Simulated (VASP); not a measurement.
Dy3GaS2, 6 atoms in the cell. The structure is orthorhombic, space group Immm (No. 71). The conventional cell has a = 5.712 Å, b = 8.945 Å, c = 9.495 Å, α = 90.00°, β = 90.00°, γ = 90.00°. Within 3.4 Å of Dy (site symmetry mm2) lie 2 S at 2.58 Å and 1 Ga at 2.90 Å. Within 3.5 Å of Dy (site symmetry mmm) lie 2 S at 2.66 Å and 2 Ga at 2.86 Å. Ga (site symmetry mmm) has 4 Dy at 2.86 to 2.90 Å and 4 S at 3.90 Å within 4.0 Å. S (site symmetry m2m) has 3 Dy at 2.58 to 2.66 Å within 3.4 Å. The cell was generated, and may not be a known phase.

- Program: VASP 6.6.1
- Task: single point
- Functional: PBE
- Potentials or basis: VASP PAW PBE potentials, release 64 (Dy_3, Ga_d, S), 4f in core
- Cutoff: 500 eV
- k mesh: 4 × 4 × 4
- Occupations: gaussian, width 0.2 eV
- Spin: no spin polarisation
- Dipole correction: no
- Further INCAR settings: ALGO = Normal; EDIFF = 1e-06; NBANDS = 35

Potentials or basis: VASP PAW PBE potentials, release 64 (Dy_3, Ga_d, S), 4f in core.

Launch:

```bash
$ cat potpaw_PBE.64/Dy_3/POTCAR potpaw_PBE.64/Ga_d/POTCAR potpaw_PBE.64/S/POTCAR > POTCAR
$ mpirun -np 1 vasp_std > vasp.out
```

Hardware: 1 thread of Intel(R) Xeon(R) Platinum 8488C (Sapphire Rapids), on a shared host.

Task: Estimate the wall time of this run.

Result: It took 3.7 min on 1 thread of Intel(R) Xeon(R) Platinum 8488C (Sapphire Rapids), with other jobs on the host, peak memory 0.47 GiB. Counts: scf iterations 14, k points 18.
